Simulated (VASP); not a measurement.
# Ru (P6/mmm) in VASP: single point with PBE

Aim: the single point of Ru with PBE.

All numbers are computed with VASP 6.6.1; they aren't measurements. Logs are shortened: lines on timing, memory, paths and dates and some standing lists are left out, and cuts for length are marked.

## Step 1: The cell of the first run

It takes space group P6/mmm (No. 191, hexagonal). Conventional cell: a = 4.091 Å, b = 4.091 Å, c = 2.570 Å, α = 90.00°, β = 90.00°, γ = 120.00°. Within 3.4 Å of Ru (site symmetry 6/mmm) lie 14 Ru at 2.57 to 2.69 Å. Within 3.1 Å of Ru (site symmetry -6m2) lie 11 Ru at 2.36 to 2.69 Å.

This isn't the form of Ru at room conditions, which is hcp.

## Step 2: Single point, PBE, collinear spin, ferromagnetic start (12.42 Å³/atom)

The input, INCAR:

```
SYSTEM = Ru
PREC     = Accurate       ! precision mode
ENCUT    = 560            ! plane-wave cutoff, eV
EDIFF    = 1E-6           ! SCF threshold, eV
ISMEAR   = -1             ! smearing method
SIGMA    = 0.05           ! smearing width, eV
LREAL    = .FALSE.        ! projectors in reciprocal space
LASPH    = .TRUE.         ! aspherical terms in the spheres
NELM     = 200            ! most SCF steps
ALGO     = Normal         ! electronic algorithm
ISIF     = 2              ! what is computed and relaxed
LWAVE    = .FALSE.        ! write WAVECAR
LCHARG   = .TRUE.         ! write CHGCAR
ISPIN    = 2              ! spin polarisation
MAGMOM   = 1 1 1          ! initial moments
LORBIT   = 11             ! projections on sites
LMAXMIX  = 4              ! l up to which the mixer works
GGA      = PE             ! functional
LELF     = .TRUE.         ! ELF
LVHAR    = .TRUE.       
NBANDS   = 35             ! bands
GGA_COMPAT= .FALSE.
```

The input, KPOINTS:

```
regular mesh
0
G
  11 11 15
  0 0 0
```

The input, POSCAR:

```
Ru
1.0
    4.0907012105      0.0000000000      0.0000000000
   -2.0453506052      3.5426511676      0.0000000000
    0.0000000000      0.0000000000      2.5700970271
Ru
3
Direct
    1.0000000000      1.0000000000      0.0000000000
    0.3333333333      0.6666666667      0.5000000000
    0.6666666667      0.3333333333      0.5000000000
```

Potentials or basis: VASP PAW PBE potentials, release 64 (Ru_sv).

Command:

```console
cat potpaw_PBE.64/Ru_sv/POTCAR > POTCAR
mpirun -np 1 vasp_std > vasp.out
```

OUTCAR:

```text
SYSTEM = Ru
   PREC = Accurate
   ENCUT = 560
   EDIFF = 1E-6
   ISMEAR = -1
   LREAL = .FALSE.
   LASPH = .TRUE.
   NELM = 200
   ISIF = 2
   ISPIN = 2
   LORBIT = 11
   GGA = PE

 ion  position               nearest neighbor table
   1  0.000  0.000  0.000-   2 2.69   3 2.69   2 2.69   3 2.69   2 2.69   2 2.69   3 2.69   3 2.69
                             3 2.69   3 2.69   2 2.69   2 2.69
   2  0.333  0.667  0.500-   3 2.36   3 2.36   3 2.36   1 2.69   1 2.69   1 2.69   1 2.69   1 2.69
                             1 2.69
   3  0.667  0.333  0.500-   2 2.36   2 2.36   2 2.36   1 2.69   1 2.69   1 2.69   1 2.69   1 2.69
                             1 2.69

  LATTYP: Found a hexagonal cell.
 ALAT       =     4.0907012105
 C/A-ratio  =     0.6282778660

  Lattice vectors:

 A1 = (   4.0907012105,   0.0000000000,   0.0000000000)
 A2 = (  -2.0453506052,   3.5426511676,   0.0000000000)
 A3 = (   0.0000000000,   0.0000000000,   2.5700970271)

Analysis of symmetry for initial positions (statically):
=====================================================================
 Subroutine PRICEL returns:
 Original cell was already a primitive cell.

 Routine SETGRP: Setting up the symmetry group for a
 hexagonal supercell.

 Subroutine GETGRP returns: Found 24 space group operations
 (whereof 24 operations were pure point group operations)
 out of a pool of 24 trial point group operations.

The static configuration has the point symmetry D_6h.

Analysis of symmetry for dynamics (positions and initial velocities):
=====================================================================
 Subroutine PRICEL returns:
 Original cell was already a primitive cell.

 Routine SETGRP: Setting up the symmetry group for a
 hexagonal supercell.

 Subroutine GETGRP returns: Found 24 space group operations
 (whereof 24 operations were pure point group operations)
 out of a pool of 24 trial point group operations.

The dynamic configuration has the point symmetry D_6h.

Analysis of structural, dynamic, and magnetic symmetry:
=====================================================================
 Subroutine PRICEL returns:
 Original cell was already a primitive cell.

 Routine SETGRP: Setting up the symmetry group for a
 hexagonal supercell.

 Subroutine GETGRP returns: Found 24 space group operations
 (whereof 24 operations were pure point group operations)
 out of a pool of 24 trial point group operations.

The overall configuration has the point symmetry D_6h.

 Subroutine INISYM returns: Found 24 space group operations
 (whereof 24 operations are pure point group operations),
 and found     1 'primitive' translations

----------------------------------------------------------------------------------------

                                     Primitive cell

  volume of cell :      37.2457

  direct lattice vectors                    reciprocal lattice vectors
     4.090701210  0.000000000  0.000000000     0.244456867  0.141137238  0.000000000
    -2.045350605  3.542651168  0.000000000     0.000000000  0.282274475  0.000000000
     0.000000000  0.000000000  2.570097027     0.000000000  0.000000000  0.389090369

  length of vectors
     4.090701210  4.090701210  2.570097027     0.282274475  0.282274475  0.389090369

  position of ions in fractional coordinates (direct lattice)
     0.000000000  0.000000000  0.000000000
     0.333333333  0.666666667  0.500000000
     0.666666667  0.333333333  0.500000000

  ion indices of the primitive-cell ions
   primitive index   ion index
                 1           1
                 2           2
                 3           3

----------------------------------------------------------------------------------------

 KPOINTS: regular mesh

Automatic generation of k-mesh.
 Grid dimensions read from file:
 generate k-points for:   11   11   15

 Generating k-lattice:

  Cartesian coordinates                     Fractional coordinates (reciprocal lattice)
     0.022223352  0.012830658  0.000000000     0.090909091  0.000000000  0.000000000
     0.000000000  0.025661316  0.000000000     0.000000000  0.090909091  0.000000000
     0.000000000  0.000000000  0.025939358     0.000000000  0.000000000  0.066666667

  Length of vectors
     0.025661316  0.025661316  0.025939358

  Shift w.r.t. Gamma in fractional coordinates (k-lattice)
     0.000000000  0.000000000  0.000000000

 Subroutine IBZKPT returns following result:
 ===========================================

 Found    128 irreducible k-points:

 Following reciprocal coordinates:
            Coordinates               Weight
  0.000000  0.000000  0.000000      1.000000
  0.090909 -0.000000  0.000000      6.000000
  0.181818  0.000000  0.000000      6.000000
  0.272727 -0.000000  0.000000      6.000000
  0.363636 -0.000000  0.000000      6.000000
  0.454545 -0.000000  0.000000      6.000000
[... 16 lines left out ...]
  0.090909  0.090909  0.066667     12.000000
  0.181818  0.090909  0.066667     24.000000
 [... further k-points ...]
   k-points           NKPTS =    128   k-points in BZ     NKDIM =    128   number of bands    NBANDS=     35
   number of dos      NEDOS =    301   number of ions     NIONS =      3
   total plane-waves  NPLWV =  20480
   dimension x,y,z NGX =    32 NGY =   32 NGZ =   20
   dimension x,y,z NGXF=    64 NGYF=   64 NGZF=   40
   ions per type =               3
   NGX,Y,Z   is equivalent  to a cutoff of  13.00, 13.00, 12.94 a.u.
   NGXF,Y,Z  is equivalent  to a cutoff of  26.01, 26.01, 25.87 a.u.
 SYSTEM =  Ru
   PREC   = accura    normal or accurate (medium, high low for compatibility)
   ISTART =      0    job   : 0-new  1-cont  2-samecut
   ICHARG =      2    charge: 1-file 2-atom 10-const
   ISPIN  =      2    spin polarized calculation?
   LNONCOLLINEAR =      F non collinear calculations
   LSORBIT =      F    spin-orbit coupling
   LASPH  =      T    aspherical Exc in radial PAW
   ENCUT  =  560.0 eV  41.16 Ry    6.42 a.u.   7.89  7.89  4.96*2*pi/ulx,y,z
   NELM   =    200;   NELMIN=  2; NELMDL= -5     # of ELM steps
   EDIFF  = 0.1E-05   stopping-criterion for ELM
   LREAL  =      F    real-space projection
   EDIFFG = 0.1E-04   stopping-criterion for IOM
   NSW    =      0    number of steps for IOM
   IBRION =     -1    ionic relax: 0-MD 1-quasi-New 2-CG
   NFREE  =      0    steps in history (QN), initial steepest desc. (CG)
   ISIF   =      2    stress and relaxation
   ISYM   =      2    0-nonsym 1-usesym 2-fastsym
   POTIM  = 0.5000    time-step for ionic-motion
   TEBEG  =    0.0;   TEEND  =   0.0 temperature during run
   PSTRESS=    0.0 pullay stress
   NELECT =      48.0000    total number of electrons
   NUPDOWN=      -1.0000    fix difference up-down
   EMIN   =  10.00;   EMAX   =-10.00  energy-range for DOS
   EFERMI =   0.00;   METHOD = LEGACY
   ISMEAR =    -1;   SIGMA  =   0.05  broadening in eV -4-tet -1-fermi 0-gaus
   EFERMI_NEDOS =   21; number of points for ismear=-14 and -15
   IALGO  =     38    algorithm
   IMIX   =      4    mixing-type and parameters
     AMIX     =   0.40;   BMIX     =  1.00
     AMIX_MAG =   1.60;   BMIX_MAG =  1.00
  volume/ion in A,a.u.               =      12.42        83.78
  Fermi-wavevector in a.u.,A,eV,Ry     =   1.781545  3.366631 43.183545  3.173901
  Thomas-Fermi vector in A             =   2.846114
   LORBIT       =     11    0 simple, 1 ext, 2 COOP (PROOUT), +10 PAW based schemes
   GGA     = PE    functional components
   LHFCALC =     F    Hartree Fock is set to
   AEXX    =    0.0000 exact exchange contribution
   IVDW    =     0    specifies the selected vdW correction
   LEPSILON=     F    determine dielectric tensor
   LRPA    =     F    only Hartree local field effects (RPA)
 spin polarized calculation
  energy-cutoff  :      560.00
  volume of cell :       37.25
 maximum number of plane-waves:      1138
 NGX is ok and might be reduce to    32

 number of electron      48.0000006 magnetization      -0.0000406

 number of electron      48.0000006 magnetization       0.0001798

 Free energy of the ion-electron system (eV)
  ---------------------------------------------------
  ext. energy  EPLUGINS =         0.00000000
  ---------------------------------------------------
  free energy    TOTEN  =       -26.36965946 eV

  energy without entropy =      -26.34531328  energy(sigma->0) =      -26.35748637

 E-fermi :  17.3063     XC(G=0): -14.7956

 val. band max:       17.3037587801   @ k =   0.3636   0.1818   0.0000
 cond. band min:      17.3330835233   @ k =   0.2727   0.1818   0.4667
 fundamental gap:      0.0293247432
 Fermi energy:        17.3063089981

 spin component 1

 k-point     1 :       0.0000    0.0000    0.0000
  band No.  band energies     occupation
      1     -56.2816      1.00000
      2     -55.9100      1.00000
      3     -55.8494      1.00000
      4     -26.7348      1.00000
      5     -26.7348      1.00000
      6     -26.2204      1.00000
[... 27 lines left out ...]
     34      28.8673      0.00000
     35      31.4340      0.00000

 k-point     2 :       0.0909   -0.0000    0.0000
  band No.  band energies     occupation
      1     -56.2728      1.00000
      2     -55.9121      1.00000
      3     -55.8565      1.00000
      4     -26.7698      1.00000
      5     -26.7439      1.00000
      6     -26.1777      1.00000
[... 27 lines left out ...]
     34      29.6091      0.00000
     35      31.7713      0.00000
[... 796 lines left out ...]
     34      30.7222      0.00000
     35      31.9330      0.00000

 k-point    24 :       0.1818    0.0909    0.0667
  band No.  band energies     occupation
      1     -56.2179      1.00000
      2     -55.9214      1.00000
      3     -55.8916      1.00000
      4     -26.8737      1.00000
      5     -26.7341      1.00000
      6     -25.9921      1.00000
[... 27 lines left out ...]
     34      31.8183      0.00000
     35      32.9754      0.00000

 [... further k-points ...]

 spin component 2

 k-point     1 :       0.0000    0.0000    0.0000
  band No.  band energies     occupation
      1     -56.2815      1.00000
      2     -55.9101      1.00000
      3     -55.8493      1.00000
      4     -26.7347      1.00000
      5     -26.7347      1.00000
      6     -26.2205      1.00000
[... 27 lines left out ...]
     34      28.8673      0.00000
     35      31.4340      0.00000

 k-point     2 :       0.0909   -0.0000    0.0000
  band No.  band energies     occupation
      1     -56.2727      1.00000
      2     -55.9122      1.00000
      3     -55.8564      1.00000
      4     -26.7697      1.00000
      5     -26.7439      1.00000
      6     -26.1777      1.00000
[... 27 lines left out ...]
     34      29.6092      0.00000
     35      31.7714      0.00000
[... 796 lines left out ...]
     34      30.7222      0.00000
     35      31.9331      0.00000

 k-point    24 :       0.1818    0.0909    0.0667
  band No.  band energies     occupation
      1     -56.2178      1.00000
      2     -55.9215      1.00000
      3     -55.8915      1.00000
      4     -26.8736      1.00000
      5     -26.7340      1.00000
      6     -25.9921      1.00000
[... 27 lines left out ...]
     34      31.8183      0.00000
     35      32.9755      0.00000

 [... further k-points ...]

------------------------ aborting loop because EDIFF is reached ----------------------------------------

  FORCE on cell =-STRESS in cart. coord.  units (eV):
  Direction    XX          YY          ZZ          XY          YZ          ZX
  --------------------------------------------------------------------------------------
  -------------------------------------------------------------------------------------
  Total       12.1486764     12.1486764     10.8358071      0.0000000     -0.0000000     -0.0000000
  in kB      522.5933457    522.5933457    466.1183246      0.0000000     -0.0000000     -0.0000000
  external PRESSURE =     503.7683387 kB  Pullay stress =       0.0000000 kB

 VOLUME and BASIS-vectors are now :
 -----------------------------------------------------------------------------
  energy-cutoff  :      560.00
  volume of cell :       37.25
      direct lattice vectors                 reciprocal lattice vectors
     4.090701210  0.000000000  0.000000000     0.244456867  0.141137238  0.000000000
    -2.045350605  3.542651168  0.000000000     0.000000000  0.282274475  0.000000000
     0.000000000  0.000000000  2.570097027     0.000000000  0.000000000  0.389090369

 POSITION                                       TOTAL-FORCE (eV/Angst)
 -----------------------------------------------------------------------------------
      0.00000      0.00000      0.00000         0.000000      0.000000      0.000000
     -0.00000      2.36177      1.28505        -0.000000      0.000000     -0.000000
      2.04535      1.18088      1.28505         0.000000      0.000000      0.000000
 -----------------------------------------------------------------------------------
    total drift:                               -0.000000      0.000000      0.000000

  FREE ENERGIE OF THE ION-ELECTRON SYSTEM (eV)
  ---------------------------------------------------
  free  energy   TOTEN  =       -26.3696594563 eV

  energy  without entropy=      -26.3453132804  energy(sigma->0) =      -26.35748637

 total charge

# of ion       s       p       d       tot
------------------------------------------
    1        2.228   6.127   5.361  13.716
    2        2.255   6.144   5.427  13.826
    3        2.255   6.144   5.427  13.826
--------------------------------------------------
tot          6.738  18.416  16.215  41.369

 magnetization (x)

# of ion       s       p       d       tot
------------------------------------------
    1       -0.000  -0.000  -0.000  -0.000
    2        0.000   0.000   0.000   0.000
    3        0.000   0.000   0.000   0.000
--------------------------------------------------
tot          0.000   0.000   0.000   0.000
```

It took 3.4 min on 1 thread of Intel Xeon Platinum 8259CL at 2.50GHz (Skylake/Cascade Lake), shared host; peak memory 0.34 GiB.

Results:

- Free energy: -26.3697 eV
- Pressure: 50.4 GPa
- Band gap on the k mesh: zero (filled and empty bands overlap)
- Net moment: 0.00 μB per cell
- Valence electrons inside the program's atomic spheres: Ru 13.72, 13.83 (each value once)

Caveat: the stress differs along the axes, from 47 to 52 GPa.

The gap in the log of VASP goes by the Fermi energy; the results here count the filled bands.